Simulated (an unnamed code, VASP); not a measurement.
Ag: VASP beside the unnamed code

The input POSCAR:

```
Ag
1.0
    0.0000000000      2.0737465000      2.0737465000
    2.0737465000      0.0000000000      2.0737465000
    2.0737465000      2.0737465000      0.0000000000
Ag
1
Direct
    0.0000000000      0.0000000000      0.0000000000
```

Contents of INCAR.step1:

```
ALGO = Normal
EDIFF = 1E-4
ENCUT = 520
GGA = PE
ISMEAR = 0
LASPH = T
LCHARG = F
LREAL = F
LWAVE = T
NBANDS = 12
NELM = 60
PREC = Accurate
SIGMA = 0.15
```

INCAR.step2

```
ALGO = Normal
EDIFF = 1E-6
ENCUT = 520
ISIF = 2
ISMEAR = 0
ISTART = 1
LASPH = T
LCHARG = F
LMIXTAU = T
LREAL = F
LWAVE = F
METAGGA = R2SCAN
NBANDS = 12
NELM = 60
PREC = Accurate
SIGMA = 0.15
```

Contents of KPOINTS:

```
k-points
0
Gamma
  20 20 20
```

Input for the unnamed code:

```yaml
crystal:
  lattice:
    - [0.0, 2.0737465, 2.0737465]
    - [2.0737465, 0.0, 2.0737465]
    - [2.0737465, 2.0737465, 0.0]
  atoms:
    - { symbol: Ag, position: [0.0, 0.0, 0.0] }
basis:
  ecutwfc: 500
kpoints:
  mp_grid: { grid: [20, 20, 20] }
hamiltonian:
  xc: r2scan
scf:
  occupations: { method: gaussian, width: 0.15 }
output:
  forces: true
  stress: true
  eigenvalues: true
```

Change from the starting cell: strain +0.015 along x and y, +0.015 along z, atoms carried along.

Alike in both runs: task single point; functional r2SCAN; k mesh 20 × 20 × 20; occupations gaussian, width 0.15 eV; no spin polarisation.

|  | VASP | unnamed code |
| --- | --- | --- |
| version | VASP 6.6.1 | unnamed code |
| potentials or method | VASP PAW PBE potentials, release 64 (Ag) | scalar-relativistic, plane waves, PAW |
| plane-wave cutoff (eV) | 520 | 500 |
| valence electrons in the cell | 11 | 19 |

The unnamed code gave:

```
gap on the k mesh at the Fermi level (eV) : none
pressure (GPa)                            : -3.0
```

Q: What did VASP give for the same quantities?

A: gap on the k mesh at the Fermi level (eV): none; pressure (GPa): -2.9.

VASP's potentials were made for PBE, not for r2SCAN. A gap of «none» marks a metal or a gap that the smearing closes. VASP's potentials hold 11 valence electrons a cell and the unnamed code's 19, so a difference there can come from the potentials and not from the codes.

How long it took:

|  | VASP | unnamed code |
| --- | --- | --- |
| wall time | not given | 4.8 s |
| run on | 1 core | 1 thread |
| processor | Intel Xeon Platinum 8259CL (Skylake/Cascade Lake) | Intel Xeon Platinum 8488C (Sapphire Rapids) |
| launch command | `mpirun -np 1 vasp_std > vasp.out` | `dft run input.yaml --threads 1 --pin off --max-ram 2560MiB --backend cpu --events-out ev --progress --plain --runs-dir out` |

Each time is that of a single run on a host shared with other jobs, which can slow it. A run may also have computed things that aren't shown. The unnamed code was a development build.
